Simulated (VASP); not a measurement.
# Ta2Si (I4/mcm) in VASP: notebook

Runs on Ta2Si. Level: PBEsol. Tasks: single point.

All numbers are computed with VASP 6.6.1; they aren't measurements. Logs are shortened: lines on timing, memory, paths and dates and some standing lists are left out, and cuts for length are marked.

## (1) The cell of the first run

It takes space group I4/mcm (No. 140, tetragonal). The conventional cell has a = 6.176 Å, b = 6.176 Å, c = 5.047 Å, α = 90.00°, β = 90.00°, γ = 90.00°. Within 3.5 Å of Ta (site symmetry m2m) lie 4 Si at 2.63 Å and 11 Ta at 2.86 to 3.27 Å. Si (site symmetry 422) has 2 Si at 2.52 Å and 8 Ta at 2.63 Å within 3.3 Å.

## (2) Single point, PBEsol

The input, INCAR:

```
SYSTEM = Ta2Si
  PREC = Accurate
  ENCUT = 520
  EDIFF = 1E-6
  ISMEAR = 1
  SIGMA = 0.5
  LREAL = .FALSE.
  LASPH = .TRUE.
  NELM = 100
  ALGO = Fast
  ISIF = 2
  LWAVE = .FALSE.
  LCHARG = .TRUE.
  GGA = PS
  LELF = .TRUE.
  LVHAR = .TRUE.
  NBANDS = 35
```

The input, KPOINTS:

```
regular mesh
0
G
  10 10 10
  0 0 0
```

The input, POSCAR:

```
Ta2Si
1.0
   -3.0877629443      3.0877629443      2.5236412193
    3.0877629443     -3.0877629443      2.5236412193
    3.0877629443      3.0877629443     -2.5236412193
Ta Si
4 2
Direct
    0.6635932100      0.8364067900      0.5000000000
    0.8364067900      0.3364067900      0.1728135800
    0.3364067900      0.1635932100      0.5000000000
    0.1635932100      0.6635932100      0.8271864200
    0.2500000000      0.2500000000      0.0000000000
    0.7500000000      0.7500000000      0.0000000000
```

Potentials or basis: VASP PAW PBE potentials, release 64 (Ta_pv, Si).

Launch:

```bash
> cat potpaw_PBE.64/Ta_pv/POTCAR potpaw_PBE.64/Si/POTCAR > POTCAR
> mpirun -np 1 vasp_std > vasp.out
```

OUTCAR:

```text
SYSTEM = Ta2Si
   PREC = Accurate
   ENCUT = 520
   EDIFF = 1E-6
   ISMEAR = 1
   LREAL = .FALSE.
   LASPH = .TRUE.
   NELM = 100
   ISIF = 2
   GGA = PS

 ion  position               nearest neighbor table
   1  0.664  0.836  0.500-   5 2.63   5 2.63   6 2.63   6 2.63   3 2.86   3 2.94   3 2.94   2 3.23
                             4 3.23   4 3.23   2 3.23   4 3.27   2 3.27   4 3.27   2 3.27
   2  0.836  0.336  0.173-   6 2.63   5 2.63   5 2.63   6 2.63   4 2.86   4 2.94   4 2.94   1 3.23
                             3 3.23   3 3.23   1 3.23   1 3.27   3 3.27   3 3.27   1 3.27
   3  0.336  0.164  0.500-   6 2.63   6 2.63   5 2.63   5 2.63   1 2.86   1 2.94   1 2.94   2 3.23
                             4 3.23   4 3.23   2 3.23   4 3.27   2 3.27   2 3.27   4 3.27
   4  0.164  0.664  0.827-   6 2.63   5 2.63   5 2.63   6 2.63   2 2.86   2 2.94   2 2.94   3 3.23
                             1 3.23   1 3.23   3 3.23   3 3.27   1 3.27   1 3.27   3 3.27
   5  0.250  0.250  0.000-   6 2.52   6 2.52   1 2.63   1 2.63   3 2.63   4 2.63   3 2.63   2 2.63
                             4 2.63   2 2.63
   6  0.750  0.750  0.000-   5 2.52   5 2.52   3 2.63   3 2.63   1 2.63   1 2.63   4 2.63   2 2.63
                             4 2.63   2 2.63

  LATTYP: Found a body centered tetragonal cell.
 ALAT       =     6.1755258886
 C/A-ratio  =     0.8173040693

  Lattice vectors:

 A1 = (  -3.0877629443,   3.0877629443,   2.5236412193)
 A2 = (   3.0877629443,  -3.0877629443,   2.5236412193)
 A3 = (   3.0877629443,   3.0877629443,  -2.5236412193)

Analysis of symmetry for initial positions (statically):
=====================================================================
 Subroutine PRICEL returns:
 Original cell was already a primitive cell.

 Routine SETGRP: Setting up the symmetry group for a
 body centered tetragonal supercell.

 Subroutine GETGRP returns: Found 16 space group operations
 (whereof  8 operations were pure point group operations)
 out of a pool of 16 trial point group operations.

The static configuration has the point symmetry C_4h.
 The point group associated with its full space group is D_4h.

Analysis of symmetry for dynamics (positions and initial velocities):
=====================================================================
 Subroutine PRICEL returns:
 Original cell was already a primitive cell.

 Routine SETGRP: Setting up the symmetry group for a
 body centered tetragonal supercell.

 Subroutine GETGRP returns: Found 16 space group operations
 (whereof  8 operations were pure point group operations)
 out of a pool of 16 trial point group operations.

The dynamic configuration has the point symmetry C_4h.
 The point group associated with its full space group is D_4h.

 Subroutine INISYM returns: Found 16 space group operations
 (whereof  8 operations are pure point group operations),
 and found     1 'primitive' translations

----------------------------------------------------------------------------------------

                                     Primitive cell

  volume of cell :      96.2444

  direct lattice vectors                    reciprocal lattice vectors
    -3.087762944  3.087762944  2.523641219     0.000000000  0.161929529  0.198126420
     3.087762944 -3.087762944  2.523641219     0.161929529  0.000000000  0.198126420
     3.087762944  3.087762944 -2.523641219     0.161929529  0.161929529  0.000000000

  length of vectors
     5.043542902  5.043542902  5.043542902     0.255881322  0.255881322  0.229002936

  position of ions in fractional coordinates (direct lattice)
     0.663593210  0.836406790  0.500000000
     0.836406790  0.336406790  0.172813580
     0.336406790  0.163593210  0.500000000
     0.163593210  0.663593210  0.827186420
     0.250000000  0.250000000  0.000000000
     0.750000000  0.750000000  0.000000000

  ion indices of the primitive-cell ions
   primitive index   ion index
                 1           1
                 2           2
                 3           3
                 4           4
                 5           5
                 6           6

----------------------------------------------------------------------------------------

 KPOINTS: regular mesh

Automatic generation of k-mesh.
 Grid dimensions read from file:
 generate k-points for:   10   10   10

 Generating k-lattice:

  Cartesian coordinates                     Fractional coordinates (reciprocal lattice)
     0.000000000  0.016192953  0.019812642     0.100000000  0.000000000 -0.000000000
     0.016192953  0.000000000  0.019812642     0.000000000  0.100000000 -0.000000000
     0.016192953  0.016192953  0.000000000     0.000000000  0.000000000  0.100000000

  Length of vectors
     0.025588132  0.025588132  0.022900294

  Shift w.r.t. Gamma in fractional coordinates (k-lattice)
     0.000000000  0.000000000  0.000000000

 Subroutine IBZKPT returns following result:
 ===========================================

 Found    102 irreducible k-points:

 Following reciprocal coordinates:
            Coordinates               Weight
  0.000000  0.000000  0.000000      1.000000
  0.100000  0.000000 -0.000000      8.000000
  0.200000  0.000000 -0.000000      8.000000
  0.300000  0.000000 -0.000000      8.000000
  0.400000  0.000000 -0.000000      8.000000
  0.500000  0.000000 -0.000000      4.000000
[... 16 lines left out ...]
  0.300000  0.300000 -0.000000      8.000000
  0.400000  0.300000 -0.000000     16.000000
 [... further k-points ...]
   k-points           NKPTS =    102   k-points in BZ     NKDIM =    102   number of bands    NBANDS=     35
   number of dos      NEDOS =    301   number of ions     NIONS =      6
   total plane-waves  NPLWV =  64000
   dimension x,y,z NGX =    40 NGY =   40 NGZ =   40
   dimension x,y,z NGXF=    80 NGYF=   80 NGZF=   80
   ions per type =               4   2
   NGX,Y,Z   is equivalent  to a cutoff of  13.18, 13.18, 13.18 a.u.
   NGXF,Y,Z  is equivalent  to a cutoff of  26.37, 26.37, 26.37 a.u.
 SYSTEM =  Ta2Si
   PREC   = accura    normal or accurate (medium, high low for compatibility)
   ISTART =      0    job   : 0-new  1-cont  2-samecut
   ICHARG =      2    charge: 1-file 2-atom 10-const
   ISPIN  =      1    spin polarized calculation?
   LNONCOLLINEAR =      F non collinear calculations
   LSORBIT =      F    spin-orbit coupling
   LASPH  =      T    aspherical Exc in radial PAW
   ENCUT  =  520.0 eV  38.22 Ry    6.18 a.u.   9.38  9.38  9.38*2*pi/ulx,y,z
   NELM   =    100;   NELMIN=  2; NELMDL= -5     # of ELM steps
   EDIFF  = 0.1E-05   stopping-criterion for ELM
   LREAL  =      F    real-space projection
   EDIFFG = 0.1E-04   stopping-criterion for IOM
   NSW    =      0    number of steps for IOM
   IBRION =     -1    ionic relax: 0-MD 1-quasi-New 2-CG
   NFREE  =      0    steps in history (QN), initial steepest desc. (CG)
   ISIF   =      2    stress and relaxation
   ISYM   =      2    0-nonsym 1-usesym 2-fastsym
   POTIM  = 0.5000    time-step for ionic-motion
   TEBEG  =    0.0;   TEEND  =   0.0 temperature during run
   PSTRESS=    0.0 pullay stress
   NELECT =      52.0000    total number of electrons
   NUPDOWN=      -1.0000    fix difference up-down
   EMIN   =  10.00;   EMAX   =-10.00  energy-range for DOS
   EFERMI =   0.00;   METHOD = LEGACY
   ISMEAR =     1;   SIGMA  =   0.50  broadening in eV -4-tet -1-fermi 0-gaus
   EFERMI_NEDOS =   21; number of points for ismear=-14 and -15
   IALGO  =     68    algorithm
   IMIX   =      4    mixing-type and parameters
     AMIX     =   0.40;   BMIX     =  1.00
     AMIX_MAG =   1.60;   BMIX_MAG =  1.00
  volume/ion in A,a.u.               =      16.04       108.25
  Fermi-wavevector in a.u.,A,eV,Ry     =   1.333370  2.519705 24.189476  1.777876
  Thomas-Fermi vector in A             =   2.462234
   LORBIT       =      0    0 simple, 1 ext, 2 COOP (PROOUT), +10 PAW based schemes
   GGA     = PS    functional components
   LHFCALC =     F    Hartree Fock is set to
   AEXX    =    0.0000 exact exchange contribution
   IVDW    =     0    specifies the selected vdW correction
   LEPSILON=     F    determine dielectric tensor
   LRPA    =     F    only Hartree local field effects (RPA)
 non-spin polarized calculation
 RMM-DIIS sequential band-by-band and
 Methfessel and Paxton  Order N= 1 SIGMA  =   0.50
  energy-cutoff  :      520.00
  volume of cell :       96.24
 maximum number of plane-waves:      2618
 NGX is ok and might be reduce to    40

 number of electron      52.0000001 magnetization

 Free energy of the ion-electron system (eV)
  ---------------------------------------------------
  ext. energy  EPLUGINS =         0.00000000
  ---------------------------------------------------
  free energy    TOTEN  =       -65.29127703 eV

  energy without entropy =      -65.28865229  energy(sigma->0) =      -65.29040211

 E-fermi :   7.4042     XC(G=0): -12.5290

 val. band max:        7.3986927080   @ k =   0.2000   0.2000  -0.0000
 cond. band min:       7.4211827830   @ k =  -0.4000   0.4000   0.1000
 fundamental gap:      0.0224900751
 Fermi energy:         7.4042390053

 k-point     1 :       0.0000    0.0000    0.0000
  band No.  band energies     occupation
      1     -27.0930      2.00000
      2     -27.0930      2.00000
      3     -27.0739      2.00000
      4     -27.0331      2.00000
      5     -27.0331      2.00000
      6     -26.9970      2.00000
[... 27 lines left out ...]
     34      11.7857     -0.00000
     35      12.9329     -0.00000

 k-point     2 :       0.1000    0.0000   -0.0000
  band No.  band energies     occupation
      1     -27.1160      2.00000
      2     -27.1157      2.00000
      3     -27.0795      2.00000
      4     -27.0101      2.00000
      5     -27.0059      2.00000
      6     -26.9977      2.00000
[... 27 lines left out ...]
     34      11.5404     -0.00000
     35      12.7097     -0.00000

 k-point     3 :       0.2000    0.0000   -0.0000
  band No.  band energies     occupation
      1     -27.1491      2.00000
      2     -27.1451      2.00000
      3     -27.0952      2.00000
      4     -27.0022      2.00000
      5     -26.9750      2.00000
      6     -26.9628      2.00000
[... 27 lines left out ...]
     34      11.6421     -0.00000
     35      12.1982     -0.00000

 k-point     4 :       0.3000    0.0000   -0.0000
  band No.  band energies     occupation
      1     -27.1760      2.00000
      2     -27.1707      2.00000
      3     -27.0890      2.00000
      4     -27.0025      2.00000
      5     -26.9770      2.00000
      6     -26.9176      2.00000
[... 27 lines left out ...]
     34      11.4865     -0.00000
     35      11.9567     -0.00000

 k-point     5 :       0.4000    0.0000   -0.0000
  band No.  band energies     occupation
      1     -27.1922      2.00000
      2     -27.1889      2.00000
      3     -27.0542      2.00000
      4     -26.9930      2.00000
      5     -26.9929      2.00000
      6     -26.8992      2.00000
[... 638 lines left out ...]
 k-point    22 :      -0.2000    0.2000    0.0000
  band No.  band energies     occupation
      1     -27.1268      2.00000
      2     -27.0912      2.00000
      3     -27.0670      2.00000
      4     -27.0396      2.00000
      5     -27.0338      2.00000
      6     -26.9752      2.00000
[... 27 lines left out ...]
     34      11.9397     -0.00000
     35      12.3133     -0.00000

 k-point    23 :       0.3000    0.3000   -0.0000
  band No.  band energies     occupation
      1     -27.1976      2.00000
      2     -27.1230      2.00000
      3     -27.0818      2.00000
      4     -27.0208      2.00000
      5     -27.0007      2.00000
      6     -26.9239      2.00000
[... 27 lines left out ...]
     34      10.9691     -0.00000
     35      11.9679     -0.00000

 k-point    24 :       0.4000    0.3000   -0.0000
  band No.  band energies     occupation
      1     -27.1802      2.00000
      2     -27.1175      2.00000
      3     -27.0959      2.00000
      4     -27.0215      2.00000
      5     -26.9850      2.00000
      6     -26.9284      2.00000
[... 27 lines left out ...]
     34      11.1609     -0.00000
     35      11.8677     -0.00000

 [... further k-points ...]

------------------------ aborting loop because EDIFF is reached ----------------------------------------

  FORCE on cell =-STRESS in cart. coord.  units (eV):
  Direction    XX          YY          ZZ          XY          YZ          ZX
  --------------------------------------------------------------------------------------
  -------------------------------------------------------------------------------------
  Total       -1.9467548     -1.9467548     -1.2092074      0.0000000      0.0000000      0.0000000
  in kB      -32.4075598    -32.4075598    -20.1296338      0.0000000      0.0000000      0.0000000
  external PRESSURE =     -28.3149178 kB  Pullay stress =       0.0000000 kB

 VOLUME and BASIS-vectors are now :
 -----------------------------------------------------------------------------
  energy-cutoff  :      520.00
  volume of cell :       96.24
      direct lattice vectors                 reciprocal lattice vectors
    -3.087762944  3.087762944  2.523641219     0.000000000  0.161929529  0.198126420
     3.087762944 -3.087762944  2.523641219     0.161929529  0.000000000  0.198126420
     3.087762944  3.087762944 -2.523641219     0.161929529  0.161929529  0.000000000

 POSITION                                       TOTAL-FORCE (eV/Angst)
 -----------------------------------------------------------------------------------
      2.07749      1.01027      2.52364         0.066891     -0.066891     -0.000000
     -1.01027      2.07749      2.52364         0.066891      0.066891     -0.000000
      1.01027      2.07749      0.00000        -0.066891      0.066891     -0.000000
      4.09804      1.01027      0.00000        -0.066891     -0.066891      0.000000
      0.00000      0.00000      1.26182         0.000000      0.000000     -0.000000
      0.00000      0.00000      3.78546         0.000000      0.000000     -0.000000
 -----------------------------------------------------------------------------------
    total drift:                               -0.000000     -0.000000     -0.000000

  FREE ENERGIE OF THE ION-ELECTRON SYSTEM (eV)
  ---------------------------------------------------
  free  energy   TOTEN  =       -65.2912770271 eV

  energy  without entropy=      -65.2886522858  energy(sigma->0) =      -65.29040211
```

It took 7.5 min on 1 thread of Intel Xeon 6975P-C (Granite Rapids), shared host; peak memory 0.42 GiB.

What came out:

```yaml
Free_energy: -65.2913 eV
Pressure: -2.8 GPa
Largest_force: 0.095 eV/Å
Band_gap_on_the_k_mesh: zero (bands 26 and 27 overlap by 0.78 eV)
```

Forces on the atoms (eV/Å):
```
Ta   0.067 -0.067  0.000
Ta   0.067  0.067  0.000
Ta  -0.067  0.067  0.000
Ta  -0.067 -0.067  0.000
Si   0.000  0.000  0.000
Si   0.000  0.000  0.000
```

Stress tensor (GPa, compression positive):
```
-3.24  0.00  0.00
 0.00 -3.24  0.00
 0.00  0.00 -2.01
```

Caveat: the PAW data sets were made with another functional, which shifts forces and pressure a little; spin-orbit coupling is left out, which moves the levels of the heavy elements.

## (3) Single point, PBEsol

The input, INCAR:

```
ALGO = Fast ; EDIFF = 1E-6
ENCUT = 520 ; GGA = PS
ISIF = 2 ; ISMEAR = 1
LASPH = T ; LCHARG = F
LREAL = F ; LWAVE = F
NBANDS = 35 ; NELM = 100
PREC = Accurate ; SIGMA = 0.01
```

The input, KPOINTS:

```
k-points
0
Gamma
  10 10 10
```

POSCAR is that of step 2.

Potentials or basis: VASP PAW PBE potentials, release 64 (Ta_pv, Si).

Launch:

```bash
> cat potpaw_PBE.64/Ta_pv/POTCAR potpaw_PBE.64/Si/POTCAR > POTCAR
> mpirun -np 1 vasp_std > vasp.out
```

Wall time 8 min (1 thread of Intel Xeon 6975P-C (Granite Rapids), shared host); peak memory 0.42 GiB.

The run converged. Its results:

```yaml
Free_energy: -65.2971 eV
Pressure: -2.9 GPa
Largest_force: 0.057 eV/Å
Band_gap_on_the_k_mesh: zero (bands 26 and 27 overlap by 0.78 eV)
```

Forces on the atoms (eV/Å):
```
Ta   0.040 -0.040  0.000
Ta   0.040  0.040  0.000
Ta  -0.040  0.040  0.000
Ta  -0.040 -0.040  0.000
Si   0.000  0.000  0.000
Si   0.000  0.000  0.000
```

Stress tensor (GPa, compression positive):
```
-3.23  0.00  0.00
 0.00 -3.23  0.00
 0.00  0.00 -2.18
```

Levels at points of the mesh, in eV from the Fermi level:
| k point | band 23 | band 24 | band 25 | band 26 | band 27 | band 28 | band 29 | band 30 |
| --- | --- | --- | --- | --- | --- | --- | --- | --- |
| (0.00, 0.00, 0.00) | -2.47 | -2.03 | 0.15 | 0.22 | 0.91 | 1.28 | 1.28 | 1.53 |
| (0.50, 0.00, 0.00) | -1.97 | -1.97 | -1.08 | -1.08 | 0.68 | 0.68 | 1.86 | 1.86 |
| (0.50, 0.50, 0.00) | -1.94 | -1.48 | -0.20 | -0.01 | 0.07 | 0.61 | 1.32 | 1.78 |
| (0.50, 0.50, 0.50) | -1.07 | -1.03 | -1.03 | -1.02 | -0.26 | 0.21 | 0.70 | 0.70 |

Caveat: the PAW data sets were made with another functional, which shifts forces and pressure a little; spin-orbit coupling is left out, which moves the levels of the heavy elements.

The gap in the log of VASP goes by the Fermi energy; the results here count the filled bands.